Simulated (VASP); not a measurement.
# Si12CO in VASP: further runs

The runs below take Si12CO through single point, with PBE.

All numbers are computed with VASP 6.6.1; they aren't measurements. Logs are shortened: lines on timing, memory, paths and dates and some standing lists are left out, and cuts for length are marked.

**1. The cell of the first run**

The cell holds a slab with vacuum, 14 atoms: a = 7.735 Å, b = 5.470 Å, c = 21.724 Å, α = 90.00°, β = 90.00°, γ = 90.00°.

**2. Single point, PBE**

The input, INCAR:

```
  ALGO = Normal
  DIPOL = 0.5 0.5 0.292
  EDIFF = 1E-6
  ENCUT = 520
  GGA = PE
  GGA_COMPAT = F
  IDIPOL = 3
  ISIF = 2
  ISMEAR = 0
  LASPH = T
  LCHARG = F
  LDIPOL = T
  LREAL = F
  LWAVE = F
  NBANDS = 42
  NELM = 120
  NELMDL = -8
  PREC = Accurate
  SIGMA = 0.05
```

The input, KPOINTS:

```
k-points
0
Gamma
  4 5 1
```

The input, POSCAR:

```
Si12CO
1.0
    7.7350711403      0.0000000000      0.0000000000
    0.0000000000      5.4695212563      0.0000000000
    0.0000000000      0.0000000000     21.7238421161
Si C O
12 1 1
Direct
    0.2500000000      0.0000000000      0.1841294914
    0.7500000000      0.0000000000      0.1841294914
    0.0000000000      0.2500000000      0.1841294914
    0.5000000000      0.2500000000      0.1841294914
    0.0000000000      0.5024402206      0.2710384099
    0.5000000000      0.5024402206      0.2710384099
    0.2500000000      0.7475597794      0.2710384099
    0.7500000000      0.7475597794      0.2710384099
    0.2500000000      0.0098635024      0.3555467801
    0.7500000000      0.0098635024      0.3555467801
    0.0000000000      0.2401364976      0.3555467801
    0.5000000000      0.2401364976      0.3555467801
    0.0000000000      0.0098635024      0.4222937207
   -0.1224469713      0.1323104737      0.4222937207
```

Potentials or basis: VASP PAW PBE potentials, release 64 (Si, C, O).

Command:

```console
cat potpaw_PBE.64/Si/POTCAR potpaw_PBE.64/C/POTCAR potpaw_PBE.64/O/POTCAR > POTCAR
mpirun -np 1 vasp_std > vasp.out
```

OUTCAR:

```text
EDIFF = 1E-6
   ENCUT = 520
   GGA = PE
   ISIF = 2
   ISMEAR = 0
   LASPH = T
   LREAL = F
   NELM = 120
   NELMDL = -8
   PREC = Accurate

 ion  position               nearest neighbor table
   1  0.250  0.000  0.184-   7 2.34   4 2.37   3 2.37
   2  0.750  0.000  0.184-   8 2.34   4 2.37   3 2.37
   3  0.000  0.250  0.184-   5 2.34   2 2.37   1 2.37
   4  0.500  0.250  0.184-   6 2.34   2 2.37   1 2.37
   5  0.000  0.502  0.271-  11 2.33   3 2.34   8 2.35   7 2.35
   6  0.500  0.502  0.271-  12 2.33   4 2.34   8 2.35   7 2.35
   7  0.250  0.748  0.271-   9 2.33   1 2.34   6 2.35   5 2.35
   8  0.750  0.748  0.271-  10 2.33   2 2.34   6 2.35   5 2.35
   9  0.250  0.010  0.356-  11 2.31  12 2.31   7 2.33  13 2.42
  10  0.750  0.010  0.356-  14 1.88  12 2.31  11 2.31   8 2.33  13 2.42
  11  0.000  0.240  0.356-  14 1.83  13 1.92   9 2.31  10 2.31   5 2.33
  12  0.500  0.240  0.356-   9 2.31  10 2.31   6 2.33
  13  0.000  0.010  0.422-  14 1.16  11 1.92   9 2.42  10 2.42
  14  0.878  0.132  0.422-  13 1.16  11 1.83  10 1.88

  LATTYP: Found a simple orthorhombic cell.
 ALAT       =     5.4695212563
 B/A-ratio  =     1.4142135624
 C/A-ratio  =     3.9717995594

  Lattice vectors:

 A1 = (   0.0000000000,  -5.4695212563,   0.0000000000)
 A2 = (   7.7350711403,   0.0000000000,   0.0000000000)
 A3 = (   0.0000000000,   0.0000000000,  21.7238421161)

Analysis of symmetry for initial positions (statically):
=====================================================================
 Subroutine PRICEL returns:
 Original cell was already a primitive cell.

 Routine SETGRP: Setting up the symmetry group for a
 simple orthorhombic supercell.

 Subroutine GETGRP returns: Found  1 space group operations
 (whereof  1 operations were pure point group operations)
 out of a pool of  8 trial point group operations.

The static configuration has the point symmetry C_1 .

Analysis of symmetry for dynamics (positions and initial velocities):
=====================================================================
 Subroutine PRICEL returns:
 Original cell was already a primitive cell.

 Routine SETGRP: Setting up the symmetry group for a
 simple orthorhombic supercell.

 Subroutine GETGRP returns: Found  1 space group operations
 (whereof  1 operations were pure point group operations)
 out of a pool of  8 trial point group operations.

The dynamic configuration has the point symmetry C_1 .

 Subroutine INISYM returns: Found  1 space group operations
 (whereof  1 operations are pure point group operations),
 and found     1 'primitive' translations

----------------------------------------------------------------------------------------

                                     Primitive cell

  volume of cell :     919.0735

  direct lattice vectors                    reciprocal lattice vectors
     7.735071140  0.000000000  0.000000000     0.129281293  0.000000000  0.000000000
     0.000000000  5.469521256  0.000000000     0.000000000  0.182831358  0.000000000
     0.000000000  0.000000000 21.723842116     0.000000000  0.000000000  0.046032373

  length of vectors
     7.735071140  5.469521256 21.723842116     0.129281293  0.182831358  0.046032373

  position of ions in fractional coordinates (direct lattice)
     0.250000000  0.000000000  0.184129491
     0.750000000  0.000000000  0.184129491
     0.000000000  0.250000000  0.184129491
     0.500000000  0.250000000  0.184129491
     0.000000000  0.502440221  0.271038410
     0.500000000  0.502440221  0.271038410
     0.250000000  0.747559779  0.271038410
     0.750000000  0.747559779  0.271038410
     0.250000000  0.009863502  0.355546780
     0.750000000  0.009863502  0.355546780
     0.000000000  0.240136498  0.355546780
     0.500000000  0.240136498  0.355546780
     0.000000000  0.009863502  0.422293721
     0.877553029  0.132310474  0.422293721

  ion indices of the primitive-cell ions
   primitive index   ion index
                 1           1
[... 28 lines left out ...]

  Length of vectors
     0.032320323  0.036566272  0.046032373

  Shift w.r.t. Gamma in fractional coordinates (k-lattice)
     0.000000000  0.000000000  0.000000000

 Subroutine IBZKPT returns following result:
 ===========================================

 Found     11 irreducible k-points:

 Following reciprocal coordinates:
            Coordinates               Weight
  0.000000  0.000000  0.000000      1.000000
  0.250000  0.000000  0.000000      2.000000
  0.500000  0.000000  0.000000      1.000000
  0.000000  0.200000  0.000000      2.000000
  0.250000  0.200000  0.000000      2.000000
 -0.250000  0.200000  0.000000      2.000000
  0.500000  0.200000  0.000000      2.000000
  0.000000  0.400000  0.000000      2.000000
  0.250000  0.400000  0.000000      2.000000
 -0.250000  0.400000  0.000000      2.000000
  0.500000  0.400000  0.000000      2.000000
   k-points           NKPTS =     11   k-points in BZ     NKDIM =     11   number of bands    NBANDS=     42
   number of dos      NEDOS =    301   number of ions     NIONS =     14
   total plane-waves  NPLWV = 408240
   dimension x,y,z NGX =    60 NGY =   42 NGZ =  162
   dimension x,y,z NGXF=   120 NGYF=   84 NGZF=  324
   ions per type =              12   1   1
   NGX,Y,Z   is equivalent  to a cutoff of  12.90, 12.77, 12.40 a.u.
   NGXF,Y,Z  is equivalent  to a cutoff of  25.79, 25.53, 24.79 a.u.
 SYSTEM =  unknown system
   PREC   = accura    normal or accurate (medium, high low for compatibility)
   ISTART =      0    job   : 0-new  1-cont  2-samecut
   ICHARG =      2    charge: 1-file 2-atom 10-const
   ISPIN  =      1    spin polarized calculation?
   LNONCOLLINEAR =      F non collinear calculations
   LSORBIT =      F    spin-orbit coupling
   LASPH  =      T    aspherical Exc in radial PAW
   ENCUT  =  520.0 eV  38.22 Ry    6.18 a.u.  14.38 10.17 40.39*2*pi/ulx,y,z
   NELM   =    120;   NELMIN=  2; NELMDL= -8     # of ELM steps
   EDIFF  = 0.1E-05   stopping-criterion for ELM
   LREAL  =      F    real-space projection
   EDIFFG = 0.1E-04   stopping-criterion for IOM
   NSW    =      0    number of steps for IOM
   IBRION =     -1    ionic relax: 0-MD 1-quasi-New 2-CG
   NFREE  =      0    steps in history (QN), initial steepest desc. (CG)
   ISIF   =      2    stress and relaxation
   ISYM   =      2    0-nonsym 1-usesym 2-fastsym
   POTIM  = 0.5000    time-step for ionic-motion
   TEBEG  =    0.0;   TEEND  =   0.0 temperature during run
   PSTRESS=    0.0 pullay stress
   NELECT =      58.0000    total number of electrons
   NUPDOWN=      -1.0000    fix difference up-down
   EMIN   =  10.00;   EMAX   =-10.00  energy-range for DOS
   EFERMI =   0.00;   METHOD = LEGACY
   ISMEAR =     0;   SIGMA  =   0.05  broadening in eV -4-tet -1-fermi 0-gaus
   EFERMI_NEDOS =   21; number of points for ismear=-14 and -15
   IALGO  =     38    algorithm
   IMIX   =      4    mixing-type and parameters
     AMIX     =   0.40;   BMIX     =  1.00
     AMIX_MAG =   1.60;   BMIX_MAG =  1.00
  volume/ion in A,a.u.               =      65.65       443.02
  Fermi-wavevector in a.u.,A,eV,Ry     =   0.651780  1.231685  5.779981  0.424817
  Thomas-Fermi vector in A             =   1.721489
   LORBIT       =      0    0 simple, 1 ext, 2 COOP (PROOUT), +10 PAW based schemes
   GGA     = PE    functional components
   LHFCALC =     F    Hartree Fock is set to
   AEXX    =    0.0000 exact exchange contribution
   IVDW    =     0    specifies the selected vdW correction
   LEPSILON=     F    determine dielectric tensor
   LRPA    =     F    only Hartree local field effects (RPA)
 non-spin polarized calculation
 Gauss-broadening in eV      SIGMA  =   0.05
  energy-cutoff  :      520.00
  volume of cell :      919.07
 maximum number of plane-waves:     24773
 NGX is ok and might be reduce to    60

 dipolmoment           0.000000      0.000000      0.062864 electrons x Angstroem

 number of electron      57.9999995 magnetization

 dipolmoment           0.000000      0.000000     -0.081732 electrons x Angstroem

 Free energy of the ion-electron system (eV)
  ---------------------------------------------------
  ext. energy  EPLUGINS =         0.00000000
  ---------------------------------------------------
  free energy    TOTEN  =       -66.50276388 eV

  energy without entropy =      -66.49035820  energy(sigma->0) =      -66.49656104

 E-fermi :  -1.7327     XC(G=0):  -3.4166

 val. band max:       -1.7541224226   @ k =   0.5000   0.0000   0.0000
 cond. band min:      -1.7173923091   @ k =   0.0000   0.0000   0.0000
 fundamental gap:      0.0367301135
 Fermi energy:        -1.7326552667

 k-point     1 :       0.0000    0.0000    0.0000
  band No.  band energies     occupation
      1     -29.1167      2.00000
      2     -14.6557      2.00000
      3     -13.8891      2.00000
      4     -12.7529      2.00000
      5     -12.1573      2.00000
      6     -11.1924      2.00000
[... 473 lines left out ...]
     40       1.8892      0.00000
     41       2.1242      0.00000
 [bands above 41 left out]

------------------------ aborting loop because EDIFF is reached ----------------------------------------

 vacuum level on the upper side and lower side of the slab       (xc-potential included)        -0.274         0.081

  FORCE on cell =-STRESS in cart. coord.  units (eV):
  Direction    XX          YY          ZZ          XY          YZ          ZX
  --------------------------------------------------------------------------------------
  -------------------------------------------------------------------------------------
  Total       10.0160507      9.9602267      9.8906322     -4.1349580     -2.5446915      1.3530188
  in kB       17.4605064     17.3631910     17.2418702     -7.2082763     -4.4360401      2.3586535
  external PRESSURE =      17.3551892 kB  Pullay stress =       0.0000000 kB

 VOLUME and BASIS-vectors are now :
 -----------------------------------------------------------------------------
  energy-cutoff  :      520.00
  volume of cell :      919.07
      direct lattice vectors                 reciprocal lattice vectors
     7.735071140  0.000000000  0.000000000     0.129281293  0.000000000  0.000000000
     0.000000000  5.469521256  0.000000000     0.000000000  0.182831358  0.000000000
     0.000000000  0.000000000 21.723842116     0.000000000  0.000000000  0.046032373

 POSITION                                       TOTAL-FORCE (eV/Angst)
 -----------------------------------------------------------------------------------
      1.93377      0.00000      4.00000        -0.034047      0.609489      0.075502
      5.80130      0.00000      4.00000        -0.053530      0.394711      0.069280
      0.00000      1.36738      4.00000         0.076095     -0.456762      0.225714
      3.86754      1.36738      4.00000         0.005589     -0.573104      0.074032
      0.00000      2.74811      5.88800         0.054470      0.675605     -0.598332
      3.86754      2.74811      5.88800         0.030345     -0.010999      0.033255
      1.93377      4.08879      5.88800        -0.230844     -0.160006     -0.132174
      5.80130      4.08879      5.88800         0.069303     -0.403663     -0.142462
      1.93377      0.05395      7.72384        -0.090137     -0.274054      0.391801
      5.80130      0.05395      7.72384        -1.292546     -0.681560     -2.689755
      0.00000      1.31343      7.72384         0.788380      2.013942     -4.608850
      3.86754      1.31343      7.72384        -0.142397      0.560235      0.356065
      0.00000      0.05395      9.17384         9.068259     -8.028671      1.847949
      6.78794      0.72367      9.17384        -8.248940      6.334836      5.097976
 -----------------------------------------------------------------------------------
    total drift:                               -0.000533     -0.000409     -0.000504

  FREE ENERGIE OF THE ION-ELECTRON SYSTEM (eV)
  ---------------------------------------------------
  free  energy   TOTEN  =       -66.5027638810 eV

  energy  without entropy=      -66.4903581971  energy(sigma->0) =      -66.49656104

 vacuum level on the upper side and lower side of the slab         2.683         3.063
```

Run time: 21 min. Hardware: 1 thread of Oxide Virtual Turin-like, shared host; peak memory 0.94 GiB.

What came out:

```
Free energy            : -66.5028 eV
Largest force          : 12.252 eV/Å
Band gap on the k mesh : zero (bands 29 and 30 overlap by 0.15 eV)
```

Forces on the atoms (eV/Å):
```
Si  -0.034  0.609  0.076
Si  -0.054  0.395  0.069
Si   0.076 -0.457  0.226
Si   0.006 -0.573  0.074
Si   0.054  0.676 -0.598
Si   0.030 -0.011  0.033
Si  -0.231 -0.160 -0.132
Si   0.069 -0.404 -0.142
Si  -0.090 -0.274  0.392
Si  -1.293 -0.682 -2.690
Si   0.788  2.014 -4.609
Si  -0.142  0.560  0.356
C    9.068 -8.029  1.848
O   -8.249  6.335  5.098
```

Levels at points of the mesh, in eV from the Fermi level:
| k point | band 27 | band 28 | band 29 | band 30 | band 31 | band 32 |
| --- | --- | --- | --- | --- | --- | --- |
| (0.00, 0.00, 0.00) | -0.46 | -0.43 | -0.18 | 0.02 | 0.15 | 0.71 |
| (0.50, 0.00, 0.00) | -0.72 | -0.23 | -0.21 | -0.02 | 0.24 | 0.67 |

**3. Single point, PBE**

The input, INCAR:

```
SYSTEM = Si12CO
ALGO = Normal
DIPOL = 0.5 0.5 0.292
EDIFF = 1E-6
ENCUT = 520
GGA = PE
GGA_COMPAT = .False.
IDIPOL = 3
ISIF = 2
ISMEAR = 0
LASPH = .True.
LCHARG = .True.
LDIPOL = .True.
LELF = .True.
LREAL = .False.
LVACPOTAV = .True.
LVHAR = .True.
LWAVE = .False.
NBANDS = 42
NELM = 120
NELMDL = -8
PREC = Accurate
SIGMA = 0.05
```

The input, KPOINTS:

```
k-points
0
Gamma
  4 5 1
  0 0 0
```

POSCAR: that of step 2 with these lines changed.

```diff
@@ -21,2 +21,2 @@
     0.0000000000      0.0098635024      0.4222937207
-   -0.1224469713      0.1323104737      0.4222937207
+   -0.1362066357     -0.0788793121      0.4222937207
```

Potentials or basis: VASP PAW PBE potentials, release 64 (Si, C, O).

Command:

```console
cat potpaw_PBE.64/Si/POTCAR potpaw_PBE.64/C/POTCAR potpaw_PBE.64/O/POTCAR > POTCAR
mpirun -np 1 vasp_std > vasp.out
```

Wall time 24 min (1 thread of Oxide Virtual Turin-like, shared host); peak memory 0.95 GiB.

Results (log left out):

- Free energy: -69.7842 eV
- Largest force: 10.560 eV/Å
- Band gap on the k mesh: zero (bands 29 and 30 overlap by 0.08 eV)

Forces on the atoms (eV/Å):
```
Si   0.022  0.608  0.185
Si  -0.006  0.521 -0.057
Si  -0.108 -0.693  0.149
Si   0.097 -0.781  0.076
Si   0.081  0.497 -0.209
Si  -0.014 -0.065  0.108
Si   0.034 -0.252 -0.255
Si   0.137 -0.328 -0.220
Si  -0.294 -0.578  0.028
Si  -0.724  0.728 -1.816
Si   0.458  1.784 -1.334
Si  -0.234  0.357  0.551
C    8.606  4.580  0.361
O   -8.057 -6.378  2.433
```

Levels at points of the mesh, in eV from the Fermi level:
```tsv
k point	band 25	band 26	band 27	band 28	band 29	band 30	band 31	band 32	band 33	band 34
(0.00, 0.00, 0.00)	-1.23	-0.81	-0.53	-0.32	-0.11	-0.03	0.46	0.59	0.92	1.49
(0.50, 0.00, 0.00)	-1.68	-1.01	-0.74	-0.58	-0.26	0.03	0.52	1.06	1.26	1.93
```

The gap in the log of VASP goes by the Fermi energy; the results here count the filled bands.